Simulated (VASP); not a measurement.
Wanted: the native input for a VASP 6.6.1 run.

| Item | Value |
| --- | --- |
| Task | single point |
| Functional | PBE |
| Potentials or basis | VASP PAW PBE potentials, release 64 (Zr_sv, N) |
| Cutoff | 600 eV |
| k mesh | 11 × 11 × 11 |
| Occupations | gaussian, width 0.1 eV |
| Spin | no spin polarisation |
| Dipole correction | no |
| Further INCAR settings | ALGO = Normal; EDIFF = 1e-06; NBANDS = 16 |

The structure of ZrN lies in POSCAR:

```
ZrN
1.0
    0.0000000000      2.3000000000      2.3000000000
    2.3000000000      0.0000000000      2.3000000000
    2.3000000000      2.3000000000      0.0000000000
Zr N
1 1
Direct
    0.5000000000      0.5000000000      0.5000000000
    0.0000000000      0.0000000000      0.0000000000
```

These files were run (other wordings do the same):

INCAR

```
ALGO = Normal
EDIFF = 1E-6
ENCUT = 600
GGA = PE
GGA_COMPAT = F
ISIF = 2
ISMEAR = 0
LASPH = T
LCHARG = T
LELF = T
LREAL = F
LVHAR = T
LWAVE = F
NBANDS = 16
NELM = 120
PREC = Accurate
SIGMA = 0.1
```

KPOINTS

```
k-points
0
Gamma
  11 11 11
```

Potentials or basis: VASP PAW PBE potentials, release 64 (Zr_sv, N).

The run is started by

```sh
$ cat potpaw_PBE.64/Zr_sv/POTCAR potpaw_PBE.64/N/POTCAR > POTCAR
$ mpirun -np 1 vasp_std > vasp.out
```

It gave:

- Pressure: -0.7 GPa
- Band gap on the k mesh: zero (an odd number of electrons rules out a gap without spin polarisation)

Caveat: an odd number of electrons without spin polarisation forces a metal; a magnetic or distorted state may lie lower.

It took 25 s on 1 thread of Intel(R) Xeon(R) Platinum 8259CL CPU @ 2.50GHz (Skylake/Cascade Lake) (shared host), peak memory 0.17 GiB.
